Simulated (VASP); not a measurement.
# C in VASP: settings compared, part 2 of 2

VASP 6.6.1. The steps go on from the part before.

### 3 Single point, PBEsol+D4

This run uses another cell than the first one.

The input, INCAR:

```
PREC     = Accurate       # precision mode
ENCUT    = 600            # plane-wave cutoff, eV
EDIFF    = 1E-6           # SCF threshold, eV
ISMEAR   = -4             # smearing method
SIGMA    = 0.1            # smearing width, eV
LREAL    = False          # projectors in reciprocal space
LASPH    = True           # aspherical terms in the spheres
NELM     = 120            # most SCF steps
ALGO     = Normal         # electronic algorithm
ISIF     = 2              # what is computed and relaxed
LWAVE    = False          # write WAVECAR
LCHARG   = True           # write CHGCAR
GGA      = PS             # functional
IVDW     = 13             # dispersion correction
LELF     = True           # ELF
LVHAR    = True         
NBANDS   = 11             # bands
GGA_COMPAT= False
```

The input, KPOINTS:

```
regular mesh
0
Gamma
  21 21 6
```

The input, POSCAR:

```
C
1.0
    2.4538859239      0.0000000000      0.0000000000
   -1.2269429620      2.1251275481      0.0000000000
    0.0000000000      0.0000000000      8.0044480213
C
2
Direct
    0.3333333300      0.6666666700      0.0000000000
    0.6666666700      0.3333333300      0.0000000000
```

Potentials or basis: VASP PAW PBE potentials, release 64 (C).

On the command line:

```
> cat potpaw_PBE.64/C/POTCAR > POTCAR
> mpirun -np 1 vasp_std > vasp.out
```

OUTCAR:

```text
PREC = Accurate
   ENCUT = 600
   EDIFF = 1E-6
   ISMEAR = -4
   LREAL = False
   LASPH = True
   NELM = 120
   ISIF = 2
   GGA = PS
   IVDW = 13

 ion  position               nearest neighbor table
   1  0.333  0.667  0.000-   2 1.42   2 1.42   2 1.42
   2  0.667  0.333  0.000-   1 1.42   1 1.42   1 1.42

  LATTYP: Found a hexagonal cell.
 ALAT       =     2.4538859239
 C/A-ratio  =     3.2619478939

  Lattice vectors:

 A1 = (   2.4538859239,   0.0000000000,   0.0000000000)
 A2 = (  -1.2269429620,   2.1251275481,   0.0000000000)
 A3 = (   0.0000000000,   0.0000000000,   8.0044480213)

Analysis of symmetry for initial positions (statically):
=====================================================================
 Subroutine PRICEL returns:
 Original cell was already a primitive cell.

 Routine SETGRP: Setting up the symmetry group for a
 hexagonal supercell.

 Subroutine GETGRP returns: Found 24 space group operations
 (whereof 24 operations were pure point group operations)
 out of a pool of 24 trial point group operations.

The static configuration has the point symmetry D_6h.

Analysis of symmetry for dynamics (positions and initial velocities):
=====================================================================
 Subroutine PRICEL returns:
 Original cell was already a primitive cell.

 Routine SETGRP: Setting up the symmetry group for a
 hexagonal supercell.

 Subroutine GETGRP returns: Found 24 space group operations
 (whereof 24 operations were pure point group operations)
 out of a pool of 24 trial point group operations.

The dynamic configuration has the point symmetry D_6h.

 Subroutine INISYM returns: Found 24 space group operations
 (whereof 24 operations are pure point group operations),
 and found     1 'primitive' translations

----------------------------------------------------------------------------------------

[... 121 lines left out ...]
   AEXX    =    0.0000 exact exchange contribution
   IVDW    =    13    specifies the selected vdW correction
   LEPSILON=     F    determine dielectric tensor
   LRPA    =     F    only Hartree local field effects (RPA)
 non-spin polarized calculation
 Fermi weights with tetrahedron method witout Bloechl corrections
  energy-cutoff  :      600.00
  volume of cell :       41.74
 maximum number of plane-waves:      1425
 NGX is ok and might be reduce to    20

 number of electron       7.9999999 magnetization

 Free energy of the ion-electron system (eV)
  ---------------------------------------------------
  ext. energy  EPLUGINS =         0.00000000
  ---------------------------------------------------
  free energy    TOTEN  =       -19.28560524 eV

  energy without entropy =      -19.28560524  energy(sigma->0) =      -19.28560524

 E-fermi :  -0.5035     XC(G=0):  -5.2851

 val. band max:       -0.5033309012   @ k =   0.3333   0.3333   0.0000
 cond. band min:      -0.5035328254   @ k =   0.3333   0.3333   0.5000
 fundamental gap:     -0.0002019242
 Fermi energy:        -0.5034577509

 k-point     1 :       0.0000    0.0000    0.0000
  band No.  band energies     occupation
      1     -20.1064      2.00000
      2      -8.2518      2.00000
      3      -3.5042      2.00000
      4      -3.5042      2.00000
      5       2.5294      0.00000
      6       5.3098      0.00000
      7       7.0724      0.00000
      8       7.8756      0.00000
      9       7.8756      0.00000
     10      11.1217      0.00000
     11      12.4329      0.00000
[... 309 lines left out ...]
 k-point    24 :       0.1905    0.0952    0.0000
  band No.  band energies     occupation
      1     -18.6041      2.00000
      2      -7.6595      2.00000
      3      -6.4687      2.00000
      4      -6.0350      2.00000
      5       4.5880      0.00000
      6       6.8505      0.00000
      7       7.3223      0.00000
      8       8.4404      0.00000
      9       9.1554      0.00000
     10      11.6579      0.00000
     11      15.7624      0.00000

 [... further k-points ...]

------------------------ aborting loop because EDIFF is reached ----------------------------------------

  DFT-D4 for vdW energy calculation

  Edisp (eV):   -0.10065

  FORCE on cell =-STRESS in cart. coord.  units (eV):
  Direction    XX          YY          ZZ          XY          YZ          ZX
  --------------------------------------------------------------------------------------
  -------------------------------------------------------------------------------------
  Total       0.23793     0.23793    -0.05363    -0.00000     0.00000     0.00000
  in kB       9.13262     9.13262    -2.05847    -0.00000     0.00000     0.00000
  external pressure =        5.40 kB  Pullay stress =        0.00 kB

 VOLUME and BASIS-vectors are now :
 -----------------------------------------------------------------------------
  energy-cutoff  :      600.00
  volume of cell :       41.74
      direct lattice vectors                 reciprocal lattice vectors
     2.453885924  0.000000000  0.000000000     0.407516906  0.235279996  0.000000000
    -1.226942962  2.125127548  0.000000000     0.000000000  0.470559991  0.000000000
     0.000000000  0.000000000  8.004448021     0.000000000  0.000000000  0.124930538

 POSITION                                       TOTAL-FORCE (eV/Angst)
 -----------------------------------------------------------------------------------
     -0.00000      1.41675      0.00000         0.000000     -0.000000      0.000000
      1.22694      0.70838      0.00000        -0.000000      0.000000      0.000000
 -----------------------------------------------------------------------------------
    total drift:                                0.000000     -0.000000     -0.000000

  FREE ENERGIE OF THE ION-ELECTRON SYSTEM (eV)
  ---------------------------------------------------
  free  energy   TOTEN  =       -19.3862515091 eV

  energy  without entropy=      -19.3862515091  energy(sigma->0) =      -19.38625151
```

OSZICAR:

```text
N       E                     dE             d eps       ncg     rms          rms(c)
DAV:   1     0.250695908432E+02    0.25070E+02   -0.39837E+03  4224   0.660E+02
DAV:   2    -0.185181631688E+02   -0.43588E+02   -0.42151E+02  5533   0.136E+02
DAV:   3    -0.205782612596E+02   -0.20601E+01   -0.20515E+01  5392   0.284E+01
DAV:   4    -0.205972224561E+02   -0.18961E-01   -0.18955E-01  5510   0.333E+00
DAV:   5    -0.205973750833E+02   -0.15263E-03   -0.15262E-03  5316   0.271E-01    0.645E+00
DAV:   6    -0.196518292244E+02    0.94555E+00   -0.74971E-01  4837   0.501E+00    0.375E+00
DAV:   7    -0.192884666260E+02    0.36336E+00   -0.99044E-01  4973   0.575E+00    0.921E-01
DAV:   8    -0.192839237098E+02    0.45429E-02   -0.26765E-02  5018   0.988E-01    0.164E-01
DAV:   9    -0.192833934297E+02    0.53028E-03   -0.62782E-04  5078   0.156E-01    0.114E-01
DAV:  10    -0.192846016572E+02   -0.12082E-02   -0.42490E-03  4618   0.269E-01    0.765E-02
DAV:  11    -0.192852519412E+02   -0.65028E-03   -0.10050E-04  4636   0.626E-02    0.465E-02
DAV:  12    -0.192855786126E+02   -0.32667E-03   -0.50766E-05  4520   0.458E-02    0.170E-02
DAV:  13    -0.192855997698E+02   -0.21157E-04   -0.16058E-06  4405   0.109E-02    0.410E-03
DAV:  14    -0.192856052272E+02   -0.54575E-05   -0.10041E-06  4490   0.589E-03    0.974E-04
DAV:  15    -0.192856052387E+02   -0.11451E-07   -0.39260E-09  5162   0.450E-04
   1 F= -.19386252E+02 E0= -.19386252E+02  d E =0.000000E+00
```

stdout:

```text
POSCAR found type information on POSCAR C
 POSCAR found :  1 types and       2 ions
 scaLAPACK will be used
 -----------------------------------------------------------------------------
|                                                                             |
|                                                                             |
|     You enforced a specific xc type in the INCAR file but a different       |
|     I HOPE YOU KNOW WHAT YOU ARE DOING!                                     |
|                                                                             |
 -----------------------------------------------------------------------------

 LDA part: xc-table for (Slater+PW92), standard interpolation
 POSCAR, INCAR and KPOINTS ok, starting setup
 FFT: planning ... GRIDC
 FFT: planning ... GRID_SOFT
 FFT: planning ... GRID
 WAVECAR not read
 entering main loop
```

Run time: 2.6 min. Hardware: 1 thread of Intel Xeon 8259CL, shared host; peak memory 0.23 GiB.

Results:

- Free energy: -19.3863 eV
- Band gap on the k mesh: zero (filled and empty bands touch)
- Dispersion energy per atom: -0.050 eV

Levels at points of the mesh, in eV from the Fermi level:
| k point | band 1 | band 2 | band 3 | band 4 | band 5 | band 6 | band 7 | band 8 |
| --- | --- | --- | --- | --- | --- | --- | --- | --- |
| (0.00, 0.00, 0.00) | -19.60 | -7.75 | -3.00 | -3.00 | 3.03 | 5.81 | 7.58 | 8.38 |
| (0.00, 0.00, 0.50) | -19.60 | -7.75 | -3.00 | -3.00 | 3.89 | 3.98 | 8.38 | 8.38 |

Caveat: there is no dipole correction, which matters where the two faces differ; the PAW data sets were made with another functional, which shifts forces and pressure a little; tetrahedron occupations give inexact forces and stress in metals.

### 4 Single point, PBEsol (atoms moved at random and the cell strained at random)

The input, INCAR:

```
SYSTEM = C
ALGO = Normal
EDIFF = 1E-6
ENCUT = 600
GGA = PS
GGA_COMPAT = .False.
ISIF = 2
ISMEAR = 0
LASPH = .True.
LCHARG = .False.
LREAL = .False.
LWAVE = .False.
NBANDS = 11
NELM = 120
PREC = Accurate
SIGMA = 0.1
```

The input, KPOINTS:

```
k-points
0
Gamma
  16 16 4
  0 0 0
```

The input, POSCAR:

```
C
1.0
    2.5331219734     -0.0026772255     -0.0075404424
   -1.2688795320      2.2258019997      0.0075139273
   -0.0261680763      0.0150018939      8.9233992615
C
2
Direct
    0.3242302396      0.6528168650     -0.0002100002
    0.6757697604      0.3471831350      0.0002100002
```

On the command line:

```
> cat potpaw_PBE.64/C/POTCAR > POTCAR
> mpirun -np 1 vasp_std > vasp.out
```

Wall time 7.9 min (1 thread of Intel Xeon 8259CL, shared host); peak memory 0.39 GiB.

Results (log left out):

| Quantity | Value |
| --- | --- |
| Free energy | -19.0344 eV |
| Largest force | 2.503 eV/Å |

Forces on the atoms (eV/Å):
```
C    0.517  2.448  0.064
C   -0.517 -2.448 -0.064
```

Caveat: the cell differs from its parent crystal (atoms moved at random and the cell strained at random); there is no dipole correction, which matters where the two faces differ; the PAW data sets were made with another functional, which shifts forces and pressure a little.

### 5 Summary

```tsv
level	cell	k mesh	smearing	gap on the mesh (eV)
PBEsol	a = 2.584, b = 2.584, c = 8.712 Å, angles 90.0, 90.0, 120.0°, 2 atoms, atomic positions A	18 × 18 × 4	gaussian 0.1 eV	none
PBEsol+D4	a = 2.454, b = 2.454, c = 8.004 Å, angles 90.0, 90.0, 120.0°, 2 atoms, atomic positions A	21 × 21 × 6	tetrahedron	none
PBEsol	a = 2.533, b = 2.562, c = 8.923 Å, angles 89.7, 90.3, 119.7°, 2 atoms, atomic positions B	16 × 16 × 4	gaussian 0.1 eV	-
```

Alike in all rows: task single point; potentials or basis VASP PAW PBE potentials, release 64 (C); no spin polarisation; cutoff (eV) 600.

Caveats: there is no dipole correction, which matters where the two faces differ; the PAW data sets were made with another functional, which shifts forces and pressure a little; tetrahedron occupations give inexact forces and stress in metals (at least some runs).

Absolute energies hang on the potentials; compare differences alone.
